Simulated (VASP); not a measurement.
# ZrS2 in VASP: single point with PBE+D3(BJ)

Aim: the single point of ZrS2 with PBE+D3(BJ).

All numbers are computed with VASP 6.6.1; they aren't measurements. Logs are shortened: lines on timing, memory, paths and dates and some standing lists are left out, and cuts for length are marked.

### Step 1. The cell of the first run

The cell holds a slab with vacuum, 3 atoms: a = 3.571 Å, b = 3.571 Å, c = 22.500 Å, α = 90.00°, β = 90.00°, γ = 120.00°.

### Step 2. Single point, PBE+D3(BJ)

The input, INCAR:

```
SYSTEM = ZrS2
ALGO = Normal
DIPOL = 0.5 0.5 0.405
EDIFF = 1E-6
ENCUT = 400
GGA = PE
GGA_COMPAT = .False.
IDIPOL = 3
ISIF = 2
ISMEAR = 0
IVDW = 12
LASPH = .True.
LCHARG = .False.
LDIPOL = .True.
LREAL = .False.
LWAVE = .False.
NBANDS = 19
NELM = 120
NELMDL = -8
PREC = Accurate
SIGMA = 0.04
```

The input, KPOINTS:

```
k-points
0
Gamma
  12 12 1
  0 0 0
```

The input, POSCAR:

```
ZrS2
1.0
    3.5708954575      0.0000000000      0.0000000000
   -1.7854477287      3.0924861804      0.0000000000
    0.0000000000      0.0000000000     22.5000000000
S Zr
2 1
Direct
    0.3333333333      0.6666666667      0.3381617437
    0.6666666667      0.3333333333      0.4713760307
    0.0000000000      0.0000000000      0.4045188067
```

Potentials or basis: VASP PAW PBE potentials, release 64 (S, Zr_sv).

Launch:

```bash
$ cat potpaw_PBE.64/S/POTCAR potpaw_PBE.64/Zr_sv/POTCAR > POTCAR
$ mpirun -np 1 vasp_std > vasp.out
```

OUTCAR:

```text
SYSTEM = ZrS2
   EDIFF = 1E-6
   ENCUT = 400
   GGA = PE
   ISIF = 2
   ISMEAR = 0
   IVDW = 12
   LASPH = .True.
   LREAL = .False.
   NELM = 120
   NELMDL = -8
   PREC = Accurate
 IVDW          = 12

 ion  position               nearest neighbor table
   1  0.333  0.667  0.338-   3 2.55   3 2.55   3 2.55
   2  0.667  0.333  0.471-   3 2.55   3 2.55   3 2.55
   3  0.000  0.000  0.405-   1 2.55   1 2.55   1 2.55   2 2.55   2 2.55   2 2.55

  LATTYP: Found a hexagonal cell.
 ALAT       =     3.5708954575
 C/A-ratio  =     6.3009405534

  Lattice vectors:

 A1 = (   3.5708954575,   0.0000000000,   0.0000000000)
 A2 = (  -1.7854477287,   3.0924861804,   0.0000000000)
 A3 = (   0.0000000000,   0.0000000000,  22.5000000000)

Analysis of symmetry for initial positions (statically):
=====================================================================
 Subroutine PRICEL returns:
 Original cell was already a primitive cell.

 Routine SETGRP: Setting up the symmetry group for a
 hexagonal supercell.

 Subroutine GETGRP returns: Found  6 space group operations
 (whereof  6 operations were pure point group operations)
 out of a pool of 24 trial point group operations.

The static configuration has the point symmetry C_3v.

Analysis of symmetry for dynamics (positions and initial velocities):
=====================================================================
 Subroutine PRICEL returns:
 Original cell was already a primitive cell.

 Routine SETGRP: Setting up the symmetry group for a
 hexagonal supercell.

 Subroutine GETGRP returns: Found  6 space group operations
 (whereof  6 operations were pure point group operations)
 out of a pool of 24 trial point group operations.

The dynamic configuration has the point symmetry C_3v.

 Subroutine INISYM returns: Found  6 space group operations
 (whereof  6 operations are pure point group operations),
 and found     1 'primitive' translations

----------------------------------------------------------------------------------------

                                     Primitive cell

  volume of cell :     248.4663

  direct lattice vectors                    reciprocal lattice vectors
     3.570895457  0.000000000  0.000000000     0.280041802  0.161682210  0.000000000
    -1.785447729  3.092486180  0.000000000     0.000000000  0.323364420  0.000000000
     0.000000000  0.000000000 22.500000000     0.000000000  0.000000000  0.044444444
[... 85 lines left out ...]
   NFREE  =      0    steps in history (QN), initial steepest desc. (CG)
   ISIF   =      2    stress and relaxation
   ISYM   =      2    0-nonsym 1-usesym 2-fastsym
   POTIM  = 0.5000    time-step for ionic-motion
   TEBEG  =    0.0;   TEEND  =   0.0 temperature during run
   PSTRESS=    0.0 pullay stress
   NELECT =      24.0000    total number of electrons
   NUPDOWN=      -1.0000    fix difference up-down
   EMIN   =  10.00;   EMAX   =-10.00  energy-range for DOS
   EFERMI =   0.00;   METHOD = LEGACY
   ISMEAR =     0;   SIGMA  =   0.04  broadening in eV -4-tet -1-fermi 0-gaus
   EFERMI_NEDOS =   21; number of points for ismear=-14 and -15
   IALGO  =     38    algorithm
   IMIX   =      4    mixing-type and parameters
     AMIX     =   0.40;   BMIX     =  1.00
     AMIX_MAG =   1.60;   BMIX_MAG =  1.00
  volume/ion in A,a.u.               =      82.82       558.91
  Fermi-wavevector in a.u.,A,eV,Ry     =   0.751143  1.419455  7.676627  0.564216
  Thomas-Fermi vector in A             =   1.848057
   LORBIT       =      0    0 simple, 1 ext, 2 COOP (PROOUT), +10 PAW based schemes
   GGA     = PE    functional components
   LHFCALC =     F    Hartree Fock is set to
   AEXX    =    0.0000 exact exchange contribution
   IVDW    =    12    specifies the selected vdW correction
   LEPSILON=     F    determine dielectric tensor
   LRPA    =     F    only Hartree local field effects (RPA)
 non-spin polarized calculation
 Gauss-broadening in eV      SIGMA  =   0.04
  energy-cutoff  :      400.00
  volume of cell :      248.47
 maximum number of plane-waves:      4548
 NGX is ok and might be reduce to    24
   NGX = 11   NGY = 11   NGZ = 73

 dipolmoment           0.000000      0.000000     -0.000001 electrons x Angstroem

 number of electron      23.9999995 magnetization

 dipolmoment           0.000000      0.000000      0.002206 electrons x Angstroem

 Free energy of the ion-electron system (eV)
  ---------------------------------------------------
  ext. energy  EPLUGINS =         0.00000000
  ---------------------------------------------------
  free energy    TOTEN  =       -21.36598707 eV

  energy without entropy =      -21.36598707  energy(sigma->0) =      -21.36598707

 E-fermi :  -2.9056     XC(G=0):  -3.0267

 val. band max:       -3.2551393169   @ k =   0.0000   0.0000   0.0000
 cond. band min:      -2.4403850138   @ k =   0.5000   0.0000   0.0000
 fundamental gap:      0.8147543031
 Fermi energy:        -2.9055917247

 k-point     1 :       0.0000    0.0000    0.0000
  band No.  band energies     occupation
      1     -52.1061      2.00000
      2     -30.1944      2.00000
      3     -30.0095      2.00000
      4     -30.0095      2.00000
      5     -15.9067      2.00000
      6     -14.7759      2.00000
[... 395 lines left out ...]
      6     -14.6254      2.00000
[... 11 lines left out ...]
     18       5.1733      0.00000
     19       5.8593      0.00000

------------------------ aborting loop because EDIFF is reached ----------------------------------------

 vacuum level on the upper side and lower side of the slab       (xc-potential included)        -0.114        -0.149

 Edisp (eV)   -0.76617

 E8    (eV) :    -0.3476

  FORCE on cell =-STRESS in cart. coord.  units (eV):
  Direction    XX          YY          ZZ          XY          YZ          ZX
  --------------------------------------------------------------------------------------
  -------------------------------------------------------------------------------------
  Total       1.36362     1.36362    -0.17681     0.00000     0.00000    -0.00000
  in kB       8.79296     8.79296    -1.14014     0.00000     0.00000    -0.00000
  external pressure =        5.48 kB  Pullay stress =        0.00 kB

 VOLUME and BASIS-vectors are now :
 -----------------------------------------------------------------------------
  energy-cutoff  :      400.00
  volume of cell :      248.47
      direct lattice vectors                 reciprocal lattice vectors
     3.570895457  0.000000000  0.000000000     0.280041802  0.161682210  0.000000000
    -1.785447729  3.092486180  0.000000000     0.000000000  0.323364420  0.000000000
     0.000000000  0.000000000 22.500000000     0.000000000  0.000000000  0.044444444

 POSITION                                       TOTAL-FORCE (eV/Angst)
 -----------------------------------------------------------------------------------
     -0.00000      2.06166      7.60864         0.000000      0.000000     -0.006944
      1.78545      1.03083     10.60596        -0.000000      0.000000     -0.092392
      0.00000      0.00000      9.10167        -0.000000     -0.000000      0.099336
 -----------------------------------------------------------------------------------
    total drift:                                0.000000      0.000000     -0.000118

  FREE ENERGIE OF THE ION-ELECTRON SYSTEM (eV)
  ---------------------------------------------------
  free  energy   TOTEN  =       -22.1321526701 eV

  energy  without entropy=      -22.1321526701  energy(sigma->0) =      -22.13215267

 vacuum level on the upper side and lower side of the slab         2.848         2.812
```

Run time: 93 s. Hardware: 1 thread of Intel Xeon 8259CL, shared host; peak memory 0.3 GiB.

Results:

```yaml
Free_energy: -22.1322 eV
Largest_force: 0.099 eV/Å
Band_gap_on_the_k_mesh: 0.81 eV (least direct gap 1.65 eV)
Dispersion_energy_per_atom: -0.255 eV
```

Forces on the atoms (eV/Å):
```
S    0.000  0.000 -0.007
S    0.000  0.000 -0.092
Zr   0.000  0.000  0.099
```
